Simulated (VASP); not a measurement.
# SiO2 (P3m1) in VASP: single point with PBE+D3(BJ)

Aim: the single point of SiO2 with PBE+D3(BJ).

Everything below comes from runs of VASP 6.6.1. Logs are shortened: lines on timing, memory, paths and dates and some standing lists are left out, and cuts for length are marked.

## (1) The cell of the first run

It takes space group P3m1 (No. 156, trigonal). The conventional cell has a = 2.765 Å, b = 2.765 Å, c = 4.511 Å, α = 90.00°, β = 90.00°, γ = 120.00°. Within 2.3 Å of Si (site symmetry 3m) lie 4 O at 1.70 Å. Within 2.3 Å of O (site symmetry 3m) lie 3 Si at 1.70 Å. Within 2.3 Å of O (site symmetry 3m) lie 1 Si at 1.70 Å.

## (2) Single point, PBE+D3(BJ)

INCAR reads:

```
PREC     = Accurate       # precision mode
ENCUT    = 600            # plane-wave cutoff, eV
EDIFF    = 1E-6           # SCF threshold, eV
ISMEAR   = 0              # smearing method
SIGMA    = 0.1            # smearing width, eV
LREAL    = False          # projectors in reciprocal space
LASPH    = True           # aspherical terms in the spheres
NELM     = 120            # most SCF steps
ALGO     = Normal         # electronic algorithm
ISIF     = 2              # what is computed and relaxed
LWAVE    = False          # write WAVECAR
LCHARG   = False          # write CHGCAR
GGA      = PE             # functional
IVDW     = 12             # dispersion correction
NBANDS   = 15             # bands
GGA_COMPAT= False
```

KPOINTS reads:

```
regular mesh
0
Gamma
  6 6 4
```

POSCAR reads:

```
SiO2
1.0
    2.7650000000      0.0000000000      0.0000000000
   -1.3825000000      2.3945602400      0.0000000000
    0.0000000000      0.0000000000      4.5107143300
Si O
1 2
Direct
    0.3333333300      0.6666666700      0.1279501000
    0.0000000000      0.0000000000      0.0000000000
    0.3333333300      0.6666666700      0.5042763000
```

Potentials or basis: VASP PAW PBE potentials, release 64 (Si, O).

The run is started by

```bash
$ cat potpaw_PBE.64/Si/POTCAR potpaw_PBE.64/O/POTCAR > POTCAR
$ mpirun -np 1 vasp_std > vasp.out
```

OUTCAR:

```text
PREC = Accurate
   ENCUT = 600
   EDIFF = 1E-6
   ISMEAR = 0
   LREAL = False
   LASPH = True
   NELM = 120
   ISIF = 2
   GGA = PE
   IVDW = 12
 IVDW          = 12

 ion  position               nearest neighbor table
   1  0.333  0.667  0.128-   2 1.70   3 1.70   2 1.70   2 1.70
   2  0.000  0.000  0.000-   1 1.70   1 1.70   1 1.70
   3  0.333  0.667  0.504-   1 1.70

  LATTYP: Found a hexagonal cell.
 ALAT       =     2.7650000000
 C/A-ratio  =     1.6313614213

  Lattice vectors:

 A1 = (   2.7650000000,   0.0000000000,   0.0000000000)
 A2 = (  -1.3825000000,   2.3945602400,   0.0000000000)
 A3 = (   0.0000000000,   0.0000000000,   4.5107143300)

Analysis of symmetry for initial positions (statically):
=====================================================================
 Subroutine PRICEL returns:
 Original cell was already a primitive cell.

 Routine SETGRP: Setting up the symmetry group for a
 hexagonal supercell.

 Subroutine GETGRP returns: Found  6 space group operations
 (whereof  6 operations were pure point group operations)
 out of a pool of 24 trial point group operations.

The static configuration has the point symmetry C_3v.

Analysis of symmetry for dynamics (positions and initial velocities):
=====================================================================
 Subroutine PRICEL returns:
 Original cell was already a primitive cell.

 Routine SETGRP: Setting up the symmetry group for a
 hexagonal supercell.

 Subroutine GETGRP returns: Found  6 space group operations
 (whereof  6 operations were pure point group operations)
 out of a pool of 24 trial point group operations.

The dynamic configuration has the point symmetry C_3v.

 Subroutine INISYM returns: Found  6 space group operations
 (whereof  6 operations are pure point group operations),
 and found     1 'primitive' translations

----------------------------------------------------------------------------------------

                                     Primitive cell

  volume of cell :      29.8653

  direct lattice vectors                    reciprocal lattice vectors
     2.765000000  0.000000000  0.000000000     0.361663653  0.208806607  0.000000000
    -1.382500000  2.394560240  0.000000000     0.000000000  0.417613215  0.000000000
[... 95 lines left out ...]
   TEBEG  =    0.0;   TEEND  =   0.0 temperature during run
   PSTRESS=    0.0 pullay stress
   NELECT =      16.0000    total number of electrons
   NUPDOWN=      -1.0000    fix difference up-down
   EMIN   =  10.00;   EMAX   =-10.00  energy-range for DOS
   EFERMI =   0.00;   METHOD = LEGACY
   ISMEAR =     0;   SIGMA  =   0.10  broadening in eV -4-tet -1-fermi 0-gaus
   EFERMI_NEDOS =   21; number of points for ismear=-14 and -15
   IALGO  =     38    algorithm
   IMIX   =      4    mixing-type and parameters
     AMIX     =   0.40;   BMIX     =  1.00
     AMIX_MAG =   1.60;   BMIX_MAG =  1.00
  volume/ion in A,a.u.               =       9.96        67.18
  Fermi-wavevector in a.u.,A,eV,Ry     =   1.329616  2.512609 24.053434  1.767877
  Thomas-Fermi vector in A             =   2.458765
   LORBIT       =      0    0 simple, 1 ext, 2 COOP (PROOUT), +10 PAW based schemes
   GGA     = PE    functional components
   LHFCALC =     F    Hartree Fock is set to
   AEXX    =    0.0000 exact exchange contribution
   IVDW    =    12    specifies the selected vdW correction
   LEPSILON=     F    determine dielectric tensor
   LRPA    =     F    only Hartree local field effects (RPA)
 non-spin polarized calculation
 Gauss-broadening in eV      SIGMA  =   0.10
  energy-cutoff  :      600.00
  volume of cell :       29.87
 maximum number of plane-waves:      1038
 NGX is ok and might be reduce to    24
   NGX = 11   NGY = 11   NGZ = 19

 number of electron      16.0000001 magnetization

 Free energy of the ion-electron system (eV)
  ---------------------------------------------------
  ext. energy  EPLUGINS =         0.00000000
  ---------------------------------------------------
  free energy    TOTEN  =       -18.99680710 eV

  energy without entropy =      -18.99355765  energy(sigma->0) =      -18.99518237

 E-fermi :   7.1439     XC(G=0): -10.9165

 val. band max:        7.1225242763   @ k =   0.0000   0.0000   0.5000
 cond. band min:       7.6765583411   @ k =   0.5000   0.0000   0.5000
 fundamental gap:      0.5540340648
 Fermi energy:         7.1438981048

 k-point     1 :       0.0000    0.0000    0.0000
  band No.  band energies     occupation
      1     -19.2570      2.00000
      2     -10.8164      2.00000
      3      -3.2991      2.00000
      4      -2.4109      2.00000
      5      -2.4109      2.00000
      6       3.4875      2.00000
      7       6.1677      2.00000
      8       7.1143      1.32463
      9       7.1143      1.32463
     10      13.1692      0.00000
     11      13.9701      0.00000
     12      13.9701      0.00000
     13      18.0825      0.00000
     14      21.9597      0.00000
[... 401 lines left out ...]
      2      -9.8917      2.00000
      3      -6.2679      2.00000
      4      -5.8564      2.00000
      5      -1.1870      2.00000
      6       3.4463      2.00000
      7       3.9780      2.00000
      8       5.1487      2.00000
      9       9.9523      0.00000
     10      12.6262      0.00000
     11      13.4269      0.00000
     12      14.8068      0.00000
     13      16.5688      0.00000
     14      20.2242      0.00000
     15      22.5845      0.00000

------------------------ aborting loop because EDIFF is reached ----------------------------------------

 Edisp (eV)   -0.57550

 E8    (eV) :    -0.1935

  FORCE on cell =-STRESS in cart. coord.  units (eV):
  Direction    XX          YY          ZZ          XY          YZ          ZX
  --------------------------------------------------------------------------------------
  -------------------------------------------------------------------------------------
  Total       7.06226     7.06226   -11.05556    -0.00000     0.00000     0.00000
  in kB     378.86803   378.86803  -593.09622    -0.00000     0.00000     0.00000
  external pressure =       54.88 kB  Pullay stress =        0.00 kB

 VOLUME and BASIS-vectors are now :
 -----------------------------------------------------------------------------
  energy-cutoff  :      600.00
  volume of cell :       29.87
      direct lattice vectors                 reciprocal lattice vectors
     2.765000000  0.000000000  0.000000000     0.361663653  0.208806607  0.000000000
    -1.382500000  2.394560240  0.000000000     0.000000000  0.417613215  0.000000000
     0.000000000  0.000000000  4.510714330     0.000000000  0.000000000  0.221694376

 POSITION                                       TOTAL-FORCE (eV/Angst)
 -----------------------------------------------------------------------------------
     -0.00000      1.59637      0.57715         0.000000      0.000000      7.977247
      0.00000      0.00000      0.00000         0.000000      0.000000     -2.306981
     -0.00000      1.59637      2.27465        -0.000000     -0.000000     -5.670266
 -----------------------------------------------------------------------------------
    total drift:                                0.000016     -0.000009     -0.001148

  FREE ENERGIE OF THE ION-ELECTRON SYSTEM (eV)
  ---------------------------------------------------
  free  energy   TOTEN  =       -19.5723077844 eV

  energy  without entropy=      -19.5690583372  energy(sigma->0) =      -19.57068306
```

It took 6.9 s on 1 thread of Intel Xeon 8481C, shared host; peak memory 0.16 GiB.

What came out:

```yaml
Free_energy: -19.5723 eV
Pressure: 5.5 GPa
Largest_force: 7.977 eV/Å
Band_gap_on_the_k_mesh: zero (bands 8 and 9 overlap by 0.01 eV)
Dispersion_energy_per_atom: -0.192 eV
```

Forces in eV/Å, atoms in the order of the input:
```
Si   0.000  0.000  7.977
O    0.000  0.000 -2.307
O    0.000  0.000 -5.670
```

Stress tensor (GPa, compression positive):
```
 37.89   0.00   0.00
  0.00  37.89   0.00
  0.00   0.00 -59.31
```

Caveat: the k points lie up to 0.44 Å⁻¹ apart; semilocal functionals underestimate gaps, and a narrow one can read as zero; forces of over 1 eV/Å act on the atoms, so gaps and moduli don't describe the material at rest.

The gap in the log of VASP goes by the Fermi energy; the results here count the filled bands.